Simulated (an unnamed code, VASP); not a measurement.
Two plane-wave programs on ZnO2

File INCAR:

```
PREC = Accurate
ENCUT = 600
EDIFF = 1E-6
ISMEAR = 0
SIGMA = 0.05
LREAL = False
LASPH = True
NELM = 120
ALGO = Normal
ISIF = 2
LWAVE = False
LCHARG = False
GGA = PS
NBANDS = 60
GGA_COMPAT = False
```

Contents of KPOINTS:

```
regular mesh
0
Gamma
  6 6 6
```

File POSCAR:

```
ZnO2
1.0
    5.0132154708      0.3127384073      0.3127384073
    0.3127384073      5.0132154708      0.3127384073
    0.3127384073      0.3127384073      5.0132154708
Zn O
4 8
Direct
    0.0000000000      0.5000000000      0.5000000000
    0.5000000000      0.5000000000      0.0000000000
    0.5000000000      0.0000000000      0.5000000000
    0.0000000000      0.0000000000      0.0000000000
    0.4124604578      0.0875395422      0.9124604578
    0.0875395422      0.9124604578      0.4124604578
    0.9124604578      0.4124604578      0.0875395422
    0.5875395422      0.5875395422      0.5875395422
    0.4124604578      0.4124604578      0.4124604578
    0.0875395422      0.5875395422      0.9124604578
    0.9124604578      0.0875395422      0.5875395422
    0.5875395422      0.9124604578      0.0875395422
```

Input for the unnamed code:

```yaml
crystal:
  lattice:
    - [5.0132154708, 0.3127384073, 0.3127384073]
    - [0.3127384073, 5.0132154708, 0.3127384073]
    - [0.3127384073, 0.3127384073, 5.0132154708]
  atoms:
    - { symbol: Zn, position: [0.0, 0.5, 0.5] }
    - { symbol: Zn, position: [0.5, 0.5, 0.0] }
    - { symbol: Zn, position: [0.5, 0.0, 0.5] }
    - { symbol: Zn, position: [0.0, 0.0, 0.0] }
    - { symbol: O, position: [0.4124604578, 0.0875395422, 0.9124604578] }
    - { symbol: O, position: [0.0875395422, 0.9124604578, 0.4124604578] }
    - { symbol: O, position: [0.9124604578, 0.4124604578, 0.0875395422] }
    - { symbol: O, position: [0.5875395422, 0.5875395422, 0.5875395422] }
    - { symbol: O, position: [0.4124604578, 0.4124604578, 0.4124604578] }
    - { symbol: O, position: [0.0875395422, 0.5875395422, 0.9124604578] }
    - { symbol: O, position: [0.9124604578, 0.0875395422, 0.5875395422] }
    - { symbol: O, position: [0.5875395422, 0.9124604578, 0.0875395422] }
basis:
  ecutwfc: 520.0
kpoints:
  mp_grid: { grid: [6, 6, 6] }
hamiltonian:
  xc: pbesol
scf:
  occupations: { method: gaussian, width: 0.05 }
output:
  forces: true
  stress: true
  eigenvalues: true
```

Alike in both runs: task single point; functional PBEsol; k mesh 6 × 6 × 6; occupations gaussian, width 0.05 eV; no spin polarisation.

```csv
,VASP,unnamed code
version,VASP 6.6.1,unnamed code
potentials or method,"VASP PAW PBE potentials, release 64 (Zn, O)","scalar-relativistic, plane waves, PAW"
plane-wave cutoff (eV),600,520
valence electrons in the cell,96,96
```

|  | VASP | unnamed code | unnamed code less VASP |
| --- | --- | --- | --- |
| gap on the k mesh at the Fermi level (eV) | none | none | - |
| pressure (GPa) | -8.8 | -9.5 | -0.67 |
| traceless stress, the component that is largest in VASP (GPa) | -9.41 | -9.35 | +0.065 |
| rms of the force components (eV/Å) | 0.364 | 0.309 | -0.0545 |

VASP's potentials were made for PBE, not for PBEsol. Atom by atom the forces differ by 0.077 eV/Å (rms over components). A gap of «none» marks a metal or a gap that the smearing closes. With one functional, cell and mesh, what is left measures potentials, basis and numerics.

Time and hardware:

- unnamed code: 7.4 s of wall time on 4 threads of an Intel Xeon Platinum 8259CL (Skylake/Cascade Lake), started by `dft run input.yaml --threads 4 --pin off --max-ram 8192MiB --backend cpu --events-out ev --progress --plain --runs-dir out`.

Each time is that of a single run on a shared host, so it is rough. A run may also have computed things that aren't shown. The unnamed code was a development build.
